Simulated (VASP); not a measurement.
# Al in VASP: single point with PBE

Aim: the single point of Al with PBE.

All numbers are computed with VASP 6.6.1; they aren't measurements. Logs are shortened: lines on timing, memory, paths and dates and some standing lists are left out, and cuts for length are marked.

### 1 The cell of the first run

The cell holds a slab with vacuum, 4 atoms: a = 2.936 Å, b = 2.936 Å, c = 28.569 Å, α = 90.00°, β = 90.00°, γ = 120.00°.

### 2 Single point, PBE

File INCAR:

```
SYSTEM = Al
  PREC = Accurate
  ENCUT = 400
  EDIFF = 1E-6
  ISMEAR = 1
  SIGMA = 0.1
  LREAL = .FALSE.
  LASPH = .TRUE.
  NELM = 120
  ALGO = Normal
  ISIF = 2
  LWAVE = .FALSE.
  LCHARG = .FALSE.
  LDIPOL = .TRUE.
  IDIPOL = 3
  DIPOL = 0.5 0.5 0.666
  GGA = PE
  NBANDS = 14
  GGA_COMPAT = .FALSE.
  NELMDL = -8
```

File KPOINTS:

```
regular mesh
0
G
  15 15 1
  0 0 0
```

File POSCAR:

```
Al
1.0
    2.9361876875      0.0000000000      0.0000000000
   -1.4680938438      2.5428131277      0.0000000000
    0.0000000000      0.0000000000     28.5689838006
Al
4
Direct
    0.6666666667      0.3333333333      0.5449795977
    0.3333333333      0.6666666667      0.6255473261
    0.0000000000      1.0000000000      0.7062515099
    0.6666666667      0.3333333333      0.7879346468
```

Potentials or basis: VASP PAW PBE potentials, release 64 (Al).

Command:

```bash
> cat potpaw_PBE.64/Al/POTCAR > POTCAR
> mpirun -np 1 vasp_std > vasp.out
```

OUTCAR:

```text
SYSTEM = Al
   PREC = Accurate
   ENCUT = 400
   EDIFF = 1E-6
   ISMEAR = 1
   LREAL = .FALSE.
   LASPH = .TRUE.
   NELM = 120
   ISIF = 2
   GGA = PE
   NELMDL = -8

 ion  position               nearest neighbor table
   1  0.667  0.333  0.545-   2 2.86   2 2.86   2 2.86
   2  0.333  0.667  0.626-   1 2.86   1 2.86   1 2.86   3 2.86   3 2.86   3 2.86
   3  0.000  0.000  0.706-   2 2.86   2 2.86   2 2.86   4 2.88   4 2.88   4 2.88
   4  0.667  0.333  0.788-   3 2.88   3 2.88   3 2.88

  LATTYP: Found a hexagonal cell.
 ALAT       =     2.9361876875
 C/A-ratio  =     9.7299583137

  Lattice vectors:

 A1 = (   2.9361876875,   0.0000000000,   0.0000000000)
 A2 = (  -1.4680938438,   2.5428131277,   0.0000000000)
 A3 = (   0.0000000000,   0.0000000000,  28.5689838006)

Analysis of symmetry for initial positions (statically):
=====================================================================
 Subroutine PRICEL returns:
 Original cell was already a primitive cell.

 Routine SETGRP: Setting up the symmetry group for a
 hexagonal supercell.

 Subroutine GETGRP returns: Found  6 space group operations
 (whereof  6 operations were pure point group operations)
 out of a pool of 24 trial point group operations.

The static configuration has the point symmetry C_3v.

Analysis of symmetry for dynamics (positions and initial velocities):
=====================================================================
 Subroutine PRICEL returns:
 Original cell was already a primitive cell.

 Routine SETGRP: Setting up the symmetry group for a
 hexagonal supercell.

 Subroutine GETGRP returns: Found  6 space group operations
 (whereof  6 operations were pure point group operations)
 out of a pool of 24 trial point group operations.

The dynamic configuration has the point symmetry C_3v.

 Subroutine INISYM returns: Found  6 space group operations
 (whereof  6 operations are pure point group operations),
 and found     1 'primitive' translations

----------------------------------------------------------------------------------------

                                     Primitive cell

  volume of cell :     213.3011

  direct lattice vectors                    reciprocal lattice vectors
     2.936187687  0.000000000  0.000000000     0.340577683  0.196632617  0.000000000
    -1.468093844  2.542813128  0.000000000     0.000000000  0.393265234  0.000000000
     0.000000000  0.000000000 28.568983801     0.000000000  0.000000000  0.035002995

  length of vectors
     2.936187687  2.936187688 28.568983801     0.393265234  0.393265234  0.035002995

  position of ions in fractional coordinates (direct lattice)
     0.666666667  0.333333333  0.544979598
     0.333333333  0.666666667  0.625547326
     0.000000000  0.000000000  0.706251510
     0.666666667  0.333333333  0.787934647

  ion indices of the primitive-cell ions
   primitive index   ion index
                 1           1
                 2           2
                 3           3
                 4           4

----------------------------------------------------------------------------------------

 KPOINTS: regular mesh

Automatic generation of k-mesh.
 Grid dimensions read from file:
 generate k-points for:   15   15    1

 Generating k-lattice:

  Cartesian coordinates                     Fractional coordinates (reciprocal lattice)
     0.022705179  0.013108841  0.000000000     0.066666667  0.000000000  0.000000000
     0.000000000  0.026217682  0.000000000     0.000000000  0.066666667  0.000000000
     0.000000000  0.000000000  0.035002995     0.000000000  0.000000000  1.000000000

  Length of vectors
     0.026217682  0.026217682  0.035002995

  Shift w.r.t. Gamma in fractional coordinates (k-lattice)
     0.000000000  0.000000000  0.000000000

 Subroutine IBZKPT returns following result:
 ===========================================

 Found     27 irreducible k-points:

 Following reciprocal coordinates:
            Coordinates               Weight
  0.000000  0.000000  0.000000      1.000000
  0.066667  0.000000  0.000000      6.000000
  0.133333  0.000000  0.000000      6.000000
  0.200000  0.000000  0.000000      6.000000
  0.266667  0.000000  0.000000      6.000000
  0.333333 -0.000000  0.000000      6.000000
[... 16 lines left out ...]
  0.333333  0.200000  0.000000     12.000000
  0.400000  0.200000  0.000000      6.000000
 [... further k-points ...]
   k-points           NKPTS =     27   k-points in BZ     NKDIM =     27   number of bands    NBANDS=     14
   number of dos      NEDOS =    301   number of ions     NIONS =      4
   total plane-waves  NPLWV =  76800
   dimension x,y,z NGX =    20 NGY =   20 NGZ =  192
   dimension x,y,z NGXF=    40 NGYF=   40 NGZF=  384
   ions per type =               4
   NGX,Y,Z   is equivalent  to a cutoff of  11.32, 11.32, 11.17 a.u.
   NGXF,Y,Z  is equivalent  to a cutoff of  22.65, 22.65, 22.35 a.u.
 SYSTEM =  Al
   PREC   = accura    normal or accurate (medium, high low for compatibility)
   ISTART =      0    job   : 0-new  1-cont  2-samecut
   ICHARG =      2    charge: 1-file 2-atom 10-const
   ISPIN  =      1    spin polarized calculation?
   LNONCOLLINEAR =      F non collinear calculations
   LSORBIT =      F    spin-orbit coupling
   LASPH  =      T    aspherical Exc in radial PAW
   ENCUT  =  400.0 eV  29.40 Ry    5.42 a.u.   4.79  4.79 46.59*2*pi/ulx,y,z
   NELM   =    120;   NELMIN=  2; NELMDL= -8     # of ELM steps
   EDIFF  = 0.1E-05   stopping-criterion for ELM
   LREAL  =      F    real-space projection
   EDIFFG = 0.1E-04   stopping-criterion for IOM
   NSW    =      0    number of steps for IOM
   IBRION =     -1    ionic relax: 0-MD 1-quasi-New 2-CG
   NFREE  =      0    steps in history (QN), initial steepest desc. (CG)
   ISIF   =      2    stress and relaxation
   ISYM   =      2    0-nonsym 1-usesym 2-fastsym
   POTIM  = 0.5000    time-step for ionic-motion
   TEBEG  =    0.0;   TEEND  =   0.0 temperature during run
   PSTRESS=    0.0 pullay stress
   NELECT =      12.0000    total number of electrons
   NUPDOWN=      -1.0000    fix difference up-down
   EMIN   =  10.00;   EMAX   =-10.00  energy-range for DOS
   EFERMI =   0.00;   METHOD = LEGACY
   ISMEAR =     1;   SIGMA  =   0.10  broadening in eV -4-tet -1-fermi 0-gaus
   EFERMI_NEDOS =   21; number of points for ismear=-14 and -15
   IALGO  =     38    algorithm
   IMIX   =      4    mixing-type and parameters
     AMIX     =   0.40;   BMIX     =  1.00
     AMIX_MAG =   1.60;   BMIX_MAG =  1.00
  volume/ion in A,a.u.               =      53.33       359.86
  Fermi-wavevector in a.u.,A,eV,Ry     =   0.627294  1.185413  5.353856  0.393497
  Thomas-Fermi vector in A             =   1.688843
   LORBIT       =      0    0 simple, 1 ext, 2 COOP (PROOUT), +10 PAW based schemes
   GGA     = PE    functional components
   LHFCALC =     F    Hartree Fock is set to
   AEXX    =    0.0000 exact exchange contribution
   IVDW    =     0    specifies the selected vdW correction
   LEPSILON=     F    determine dielectric tensor
   LRPA    =     F    only Hartree local field effects (RPA)
 non-spin polarized calculation
 Methfessel and Paxton  Order N= 1 SIGMA  =   0.10
  energy-cutoff  :      400.00
  volume of cell :      213.30
 maximum number of plane-waves:      3898
 NGX is ok and might be reduce to    20

 dipolmoment           0.000000      0.000000      0.001202 electrons x Angstroem

 number of electron      12.0000000 magnetization

 dipolmoment           0.000000      0.000000     -0.000572 electrons x Angstroem

 Free energy of the ion-electron system (eV)
  ---------------------------------------------------
  ext. energy  EPLUGINS =         0.00000000
  ---------------------------------------------------
  free energy    TOTEN  =       -14.12500175 eV

  energy without entropy =      -14.12200103  energy(sigma->0) =      -14.12400151

 E-fermi :  -0.2158     XC(G=0):  -3.9081

 val. band max:       -0.2396725503   @ k =   0.3333   0.2000   0.0000
 cond. band min:      -0.2147767825   @ k =   0.4667   0.0667   0.0000
 fundamental gap:      0.0248957678
 Fermi energy:        -0.2158255991

 k-point     1 :       0.0000    0.0000    0.0000
  band No.  band energies     occupation
      1     -10.7113      2.00000
      2      -9.6338      2.00000
      3      -7.9785      2.00000
      4      -5.7122      2.00000
      5      -3.2989      2.00000
      6      -0.3800      2.04226
      7       2.1154      0.00000
      8       3.3901      0.00000
      9       3.7396      0.00000
     10       4.3905      0.00000
     11       4.5627      0.00000
     12       5.9403      0.00000
     13       6.0036      0.00000
     14       7.9142      0.00000

 k-point     2 :       0.0667    0.0000    0.0000
  band No.  band energies     occupation
      1     -10.6098      2.00000
      2      -9.5328      2.00000
      3      -7.8783      2.00000
      4      -5.6120      2.00000
      5      -3.2036      2.00000
      6      -0.2850      1.91364
      7       2.2104      0.00000
      8       3.4902      0.00000
      9       3.8417      0.00000
     10       4.4893      0.00000
     11       4.6628      0.00000
     12       6.0367      0.00000
     13       6.0951      0.00000
     14       7.9184      0.00000

 k-point     3 :       0.1333    0.0000    0.0000
  band No.  band energies     occupation
      1     -10.3057      2.00000
      2      -9.2303      2.00000
      3      -7.5780      2.00000
      4      -5.3122      2.00000
      5      -2.9180      2.00000
      6      -0.0020     -0.00997
      7       2.4885      0.00000
      8       3.7858      0.00000
      9       4.1456      0.00000
     10       4.7714      0.00000
     11       4.9512      0.00000
     12       5.7106      0.00000
     13       6.3398      0.00000
     14       6.3456      0.00000

 k-point     4 :       0.2000    0.0000    0.0000
  band No.  band energies     occupation
      1      -9.8002      2.00000
      2      -8.7275      2.00000
      3      -7.0791      2.00000
      4      -4.8148      2.00000
      5      -2.4436      2.00000
      6       0.4555     -0.00000
      7       2.8092      0.00000
      8       3.5270      0.00000
      9       4.2662      0.00000
     10       4.4008      0.00000
     11       4.6712      0.00000
     12       5.3000      0.00000
     13       5.4970      0.00000
     14       5.8929      0.00000

 k-point     5 :       0.2667    0.0000    0.0000
  band No.  band energies     occupation
      1      -9.0953      2.00000
      2      -8.0266      2.00000
      3      -6.3841      2.00000
      4      -4.1244      2.00000
      5      -1.7864      2.00000
      6       0.8136     -0.00000
      7       1.4559     -0.00000
      8       2.2519      0.00000
      9       3.5257      0.00000
     10       3.9574      0.00000
     11       5.0142      0.00000
[... 276 lines left out ...]
 k-point    22 :       0.2667    0.2000    0.0000
  band No.  band energies     occupation
      1      -7.0006      2.00000
      2      -5.9450      2.00000
      3      -4.3262      2.00000
      4      -2.1394      2.00000
      5      -1.1690      2.00000
      6      -0.1743      0.35925
      7       0.1167     -0.00003
      8       0.4880     -0.00000
      9       1.2033     -0.00000
     10       1.6278     -0.00000
     11       2.9381      0.00000
     12       3.2735      0.00000
     13       3.8965      0.00000
     14       5.1681      0.00000

 k-point    23 :       0.3333    0.2000    0.0000
  band No.  band energies     occupation
      1      -5.8172      2.00000
      2      -4.7719      2.00000
      3      -3.1912      2.00000
      4      -2.9135      2.00000
      5      -1.8849      2.00000
      6      -0.8908      2.00000
      7      -0.2397      1.39117
      8      -0.0257     -0.02170
      9       1.0336     -0.00000
     10       1.4800     -0.00000
     11       2.0929      0.00000
     12       2.7574      0.00000
     13       4.1867      0.00000
     14       4.4332      0.00000

 k-point    24 :       0.4000    0.2000    0.0000
  band No.  band energies     occupation
      1      -4.4614      2.00000
      2      -4.4395      2.00000
      3      -3.4582      2.00000
      4      -3.4032      2.00000
      5      -2.0164      2.00000
      6      -1.5237      2.00000
      7      -0.2408      1.40901
      8       0.1808     -0.00000
      9       0.7565     -0.00000
     10       1.1788     -0.00000
     11       2.4417      0.00000
     12       2.7419      0.00000
     13       3.0025      0.00000
     14       4.6828      0.00000

 [... further k-points ...]

------------------------ aborting loop because EDIFF is reached ----------------------------------------

 vacuum level on the upper side and lower side of the slab       (xc-potential included)        -0.199        -0.187

  FORCE on cell =-STRESS in cart. coord.  units (eV):
  Direction    XX          YY          ZZ          XY          YZ          ZX
  --------------------------------------------------------------------------------------
  -------------------------------------------------------------------------------------
  Total       -2.6002905     -2.6002905     -0.6276581      0.0000000      0.0000000      0.0000000
  in kB      -19.5316710    -19.5316710     -4.7145546      0.0000000      0.0000000      0.0000000
  external PRESSURE =     -14.5926322 kB  Pullay stress =       0.0000000 kB

 VOLUME and BASIS-vectors are now :
 -----------------------------------------------------------------------------
  energy-cutoff  :      400.00
  volume of cell :      213.30
      direct lattice vectors                 reciprocal lattice vectors
     2.936187687  0.000000000  0.000000000     0.340577683  0.196632617  0.000000000
    -1.468093844  2.542813128  0.000000000     0.000000000  0.393265234  0.000000000
     0.000000000  0.000000000 28.568983801     0.000000000  0.000000000  0.035002995

 POSITION                                       TOTAL-FORCE (eV/Angst)
 -----------------------------------------------------------------------------------
      1.46809      0.84760     15.56951        -0.000000      0.000000      0.025831
     -0.00000      1.69521     17.87125         0.000000      0.000000      0.103835
      0.00000      0.00000     20.17689        -0.000000      0.000000     -0.018830
      1.46809      0.84760     22.51049        -0.000000     -0.000000     -0.110837
 -----------------------------------------------------------------------------------
    total drift:                               -0.000000      0.000000     -0.000015

  FREE ENERGIE OF THE ION-ELECTRON SYSTEM (eV)
  ---------------------------------------------------
  free  energy   TOTEN  =       -14.1250017533 eV

  energy  without entropy=      -14.1220010259  energy(sigma->0) =      -14.12400151

 vacuum level on the upper side and lower side of the slab         3.622         3.634
```

Run time: 1.9 min. Hardware: 1 thread of Intel Xeon 8481C, shared host; peak memory 0.27 GiB.

Results:

```yaml
Free_energy: -14.1250 eV
Largest_force: 0.111 eV/Å
Band_gap_on_the_k_mesh: zero (bands 6 and 7 overlap by 1.90 eV)
```

Forces on the atoms (eV/Å):
```
Al   0.000  0.000  0.026
Al   0.000  0.000  0.104
Al   0.000  0.000 -0.019
Al   0.000  0.000 -0.111
```

Levels at points of the mesh, in eV from the Fermi level:
```csv
k point,band 4,band 5,band 6,band 7,band 8,band 9
"(0.00, 0.00, 0.00)",-5.50,-3.08,-0.16,2.33,3.61,3.96
```

The gap in the log of VASP goes by the Fermi energy; the results here count the filled bands.